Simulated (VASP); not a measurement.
# InP in VASP: notebook, part 3 of 3

VASP 6.6.1. The steps go on from the part before.

## (6) Single point, LDA

This run uses another cell than the first one, of 228.90 Å³/atom, 1.032 times its volume.

File INCAR:

```
PREC = Accurate ; ENCUT = 400
EDIFF = 1E-6 ; ISMEAR = 0
SIGMA = 0.02 ; LREAL = False
LASPH = True ; NELM = 120
ALGO = Normal ; ISIF = 2
LWAVE = False ; LCHARG = True
LDIPOL = True ; IDIPOL = 3
DIPOL = 0.5 0.5 0.500 ; GGA = CA
LELF = True ; LVHAR = True
LVACPOTAV = True ; NBANDS = 16
GGA_COMPAT = False ; NELMDL = -8
```

File KPOINTS:

```
Automatic mesh
0
Gamma
  9 9 1
```

File POSCAR:

```
InP
1.0
    4.3450000000      0.0000000000      0.0000000000
   -2.1725000000      3.7628803794      0.0000000000
    0.0000000000      0.0000000000     28.0000000000
In P
1 1
Direct
    0.3333333333      0.6666666667      0.5051071429
    0.6666666667      0.3333333333      0.4948928571
```

Potentials or basis: VASP PAW LDA potentials, release 64 (In_d, P).

Command:

```bash
$ cat potpaw_LDA.64/In_d/POTCAR potpaw_LDA.64/P/POTCAR > POTCAR
$ mpirun -np 1 vasp_std > vasp.out
```

OUTCAR:

```text
PREC = Accurate
   ENCUT = 400
   EDIFF = 1E-6
   ISMEAR = 0
   LREAL = False
   LASPH = True
   NELM = 120
   ISIF = 2
   GGA = CA
   NELMDL = -8

 ion  position               nearest neighbor table
   1  0.333  0.667  0.505-   2 2.52   2 2.52   2 2.52
   2  0.667  0.333  0.495-   1 2.52   1 2.52   1 2.52

  LATTYP: Found a hexagonal cell.
 ALAT       =     4.3450000000
 C/A-ratio  =     6.4441887227

  Lattice vectors:

 A1 = (   4.3450000000,   0.0000000000,   0.0000000000)
 A2 = (  -2.1725000000,   3.7628803794,   0.0000000000)
 A3 = (   0.0000000000,   0.0000000000,  28.0000000000)

Analysis of symmetry for initial positions (statically):
=====================================================================
 Subroutine PRICEL returns:
 Original cell was already a primitive cell.

 Routine SETGRP: Setting up the symmetry group for a
 hexagonal supercell.

 Subroutine GETGRP returns: Found  6 space group operations
 (whereof  6 operations were pure point group operations)
 out of a pool of 24 trial point group operations.

The static configuration has the point symmetry C_3v.

Analysis of symmetry for dynamics (positions and initial velocities):
=====================================================================
 Subroutine PRICEL returns:
 Original cell was already a primitive cell.

 Routine SETGRP: Setting up the symmetry group for a
 hexagonal supercell.

 Subroutine GETGRP returns: Found  6 space group operations
 (whereof  6 operations were pure point group operations)
 out of a pool of 24 trial point group operations.

The dynamic configuration has the point symmetry C_3v.

 Subroutine INISYM returns: Found  6 space group operations
 (whereof  6 operations are pure point group operations),
 and found     1 'primitive' translations

----------------------------------------------------------------------------------------

                                     Primitive cell

  volume of cell :     457.7920

  direct lattice vectors                    reciprocal lattice vectors
     4.345000000  0.000000000  0.000000000     0.230149597  0.132876932  0.000000000
    -2.172500000  3.762880379  0.000000000     0.000000000  0.265753864  0.000000000
     0.000000000  0.000000000 28.000000000     0.000000000  0.000000000  0.035714286

  length of vectors
     4.345000000  4.345000000 28.000000000     0.265753864  0.265753864  0.035714286

  position of ions in fractional coordinates (direct lattice)
     0.333333333  0.666666667  0.505107143
     0.666666667  0.333333333  0.494892857

  ion indices of the primitive-cell ions
   primitive index   ion index
                 1           1
                 2           2

----------------------------------------------------------------------------------------

 KPOINTS: Automatic mesh

Automatic generation of k-mesh.
 Grid dimensions read from file:
 generate k-points for:    9    9    1

 Generating k-lattice:

  Cartesian coordinates                     Fractional coordinates (reciprocal lattice)
     0.025572177  0.014764104  0.000000000     0.111111111 -0.000000000  0.000000000
     0.000000000  0.029528207  0.000000000     0.000000000  0.111111111  0.000000000
     0.000000000  0.000000000  0.035714286     0.000000000  0.000000000  1.000000000

  Length of vectors
     0.029528207  0.029528207  0.035714286

  Shift w.r.t. Gamma in fractional coordinates (k-lattice)
     0.000000000  0.000000000  0.000000000

 Subroutine IBZKPT returns following result:
 ===========================================

 Found     12 irreducible k-points:

 Following reciprocal coordinates:
            Coordinates               Weight
  0.000000  0.000000  0.000000      1.000000
  0.111111  0.000000  0.000000      6.000000
  0.222222  0.000000  0.000000      6.000000
  0.333333  0.000000  0.000000      6.000000
  0.444444  0.000000  0.000000      6.000000
  0.111111  0.111111  0.000000      6.000000
  0.222222  0.111111  0.000000     12.000000
  0.333333  0.111111  0.000000     12.000000
  0.444444  0.111111  0.000000      6.000000
  0.222222  0.222222  0.000000      6.000000
  0.333333  0.222222  0.000000     12.000000
  0.333333  0.333333  0.000000      2.000000
   k-points           NKPTS =     12   k-points in BZ     NKDIM =     12   number of bands    NBANDS=     16
   number of dos      NEDOS =    301   number of ions     NIONS =      2
   total plane-waves  NPLWV = 150528
   dimension x,y,z NGX =    28 NGY =   28 NGZ =  192
   dimension x,y,z NGXF=    56 NGYF=   56 NGZF=  384
   ions per type =               1   1
   NGX,Y,Z   is equivalent  to a cutoff of  10.71, 10.71, 11.40 a.u.
   NGXF,Y,Z  is equivalent  to a cutoff of  21.43, 21.43, 22.80 a.u.
 SYSTEM =  unknown system
   PREC   = accura    normal or accurate (medium, high low for compatibility)
   ISTART =      0    job   : 0-new  1-cont  2-samecut
   ICHARG =      2    charge: 1-file 2-atom 10-const
   ISPIN  =      1    spin polarized calculation?
   LNONCOLLINEAR =      F non collinear calculations
   LSORBIT =      F    spin-orbit coupling
   LASPH  =      T    aspherical Exc in radial PAW
   ENCUT  =  400.0 eV  29.40 Ry    5.42 a.u.   7.09  7.09 45.66*2*pi/ulx,y,z
   NELM   =    120;   NELMIN=  2; NELMDL= -8     # of ELM steps
   EDIFF  = 0.1E-05   stopping-criterion for ELM
   LREAL  =      F    real-space projection
   EDIFFG = 0.1E-04   stopping-criterion for IOM
   NSW    =      0    number of steps for IOM
   IBRION =     -1    ionic relax: 0-MD 1-quasi-New 2-CG
   NFREE  =      0    steps in history (QN), initial steepest desc. (CG)
   ISIF   =      2    stress and relaxation
   ISYM   =      2    0-nonsym 1-usesym 2-fastsym
   POTIM  = 0.5000    time-step for ionic-motion
   TEBEG  =    0.0;   TEEND  =   0.0 temperature during run
   PSTRESS=    0.0 pullay stress
   NELECT =      18.0000    total number of electrons
   NUPDOWN=      -1.0000    fix difference up-down
   EMIN   =  10.00;   EMAX   =-10.00  energy-range for DOS
   EFERMI =   0.00;   METHOD = LEGACY
   ISMEAR =     0;   SIGMA  =   0.02  broadening in eV -4-tet -1-fermi 0-gaus
   EFERMI_NEDOS =   21; number of points for ismear=-14 and -15
   IALGO  =     38    algorithm
   IMIX   =      4    mixing-type and parameters
     AMIX     =   0.40;   BMIX     =  1.00
     AMIX_MAG =   1.60;   BMIX_MAG =  1.00
  volume/ion in A,a.u.               =     228.90      1544.67
  Fermi-wavevector in a.u.,A,eV,Ry     =   0.556685  1.051982  4.216422  0.309898
  Thomas-Fermi vector in A             =   1.590958
   LORBIT       =      0    0 simple, 1 ext, 2 COOP (PROOUT), +10 PAW based schemes
   GGA     = CA    functional components
   LHFCALC =     F    Hartree Fock is set to
   AEXX    =    0.0000 exact exchange contribution
   IVDW    =     0    specifies the selected vdW correction
   LEPSILON=     F    determine dielectric tensor
   LRPA    =     F    only Hartree local field effects (RPA)
 non-spin polarized calculation
 Gauss-broadening in eV      SIGMA  =   0.02
  energy-cutoff  :      400.00
  volume of cell :      457.79
 maximum number of plane-waves:      8385
   NGX = 15   NGY = 15   NGZ = 91

 dipolmoment           0.000000      0.000000      0.000001 electrons x Angstroem

 number of electron      17.9999994 magnetization

 dipolmoment           0.000000      0.000000     -0.045127 electrons x Angstroem

 Free energy of the ion-electron system (eV)
  ---------------------------------------------------
  ext. energy  EPLUGINS =         0.00000000
  ---------------------------------------------------
  free energy    TOTEN  =        -8.38499299 eV

  energy without entropy =       -8.38464098  energy(sigma->0) =       -8.38481698

 E-fermi :  -4.2248     XC(G=0):  -1.5717

 val. band max:       -4.2351430471   @ k =   0.3333   0.3333   0.0000
 cond. band min:      -4.2235468892   @ k =   0.0000   0.0000   0.0000
 fundamental gap:      0.0115961579
 Fermi energy:        -4.2248019595

 k-point     1 :       0.0000    0.0000    0.0000
  band No.  band energies     occupation
      1     -18.5527      2.00000
      2     -18.4268      2.00000
      3     -18.4268      2.00000
      4     -18.3479      2.00000
      5     -18.3479      2.00000
      6     -14.2920      2.00000
[... 205 lines left out ...]
      3     -18.3859      2.00000
      4     -18.3615      2.00000
      5     -18.3441      2.00000
      6     -12.9613      2.00000
[... 8 lines left out ...]
     15       3.0282      0.00000
     16       3.5949      0.00000

------------------------ aborting loop because EDIFF is reached ----------------------------------------

  FORCE on cell =-STRESS in cart. coord.  units (eV):
  Direction    XX          YY          ZZ          XY          YZ          ZX
  --------------------------------------------------------------------------------------
  -------------------------------------------------------------------------------------
  Total       -3.0656426     -3.0656426     -0.0176463     -0.0000000      0.0000000     -0.0000000
  in kB      -10.7291146    -10.7291146     -0.0617585     -0.0000000      0.0000000     -0.0000000
  external PRESSURE =      -7.1733293 kB  Pullay stress =       0.0000000 kB

 VOLUME and BASIS-vectors are now :
 -----------------------------------------------------------------------------
  energy-cutoff  :      400.00
  volume of cell :      457.79
      direct lattice vectors                 reciprocal lattice vectors
     4.345000000  0.000000000  0.000000000     0.230149597  0.132876932  0.000000000
    -2.172500000  3.762880379  0.000000000     0.000000000  0.265753864  0.000000000
     0.000000000  0.000000000 28.000000000     0.000000000  0.000000000  0.035714286

 POSITION                                       TOTAL-FORCE (eV/Angst)
 -----------------------------------------------------------------------------------
     -0.00000      2.50859     14.14300        -0.000000      0.000000     -0.004431
      2.17250      1.25429     13.85700         0.000000     -0.000000      0.004431
 -----------------------------------------------------------------------------------
    total drift:                                0.000000     -0.000000      0.000019

  FREE ENERGIE OF THE ION-ELECTRON SYSTEM (eV)
  ---------------------------------------------------
  free  energy   TOTEN  =        -8.3849929881 eV

  energy  without entropy=       -8.3846409773  energy(sigma->0) =       -8.38481698

 vacuum level on the upper side and lower side of the slab         0.880         1.379
```

OSZICAR:

```text
N       E                     dE             d eps       ncg     rms          rms(c)
DAV:   1     0.927415308795E+02    0.92742E+02   -0.57215E+03   464   0.609E+02
DAV:   2    -0.206777349701E-01   -0.92762E+02   -0.89785E+02   488   0.192E+02
DAV:   3    -0.869392140651E+01   -0.86732E+01   -0.85923E+01   496   0.639E+01
[... 17 lines left out ...]
DAV:  21    -0.838496706600E+01   -0.31879E-04   -0.11005E-06   392   0.378E-03    0.137E-03
DAV:  22    -0.838497728181E+01   -0.10216E-04   -0.69672E-07   360   0.233E-03    0.167E-03
DAV:  23    -0.838498706649E+01   -0.97847E-05   -0.34272E-07   408   0.168E-03    0.354E-04
DAV:  24    -0.838499201832E+01   -0.49518E-05   -0.17116E-07   392   0.866E-04    0.801E-04
DAV:  25    -0.838499298809E+01   -0.96977E-06   -0.73709E-09   400   0.372E-04
   1 F= -.83849930E+01 E0= -.83848170E+01  d E =-.352011E-03
```

It took 80 s on 1 thread of AMD EPYC 7R43 (Zen 3), shared host; peak memory 0.29 GiB.

What came out:

- Free energy: -8.3850 eV
- Largest force: 0.004 eV/Å

Forces in eV/Å, atoms in the order of the input:
```
In   0.000  0.000 -0.004
P    0.000  0.000  0.004
```

Caveat: spin-orbit coupling is left out, which moves the levels of the heavy elements.
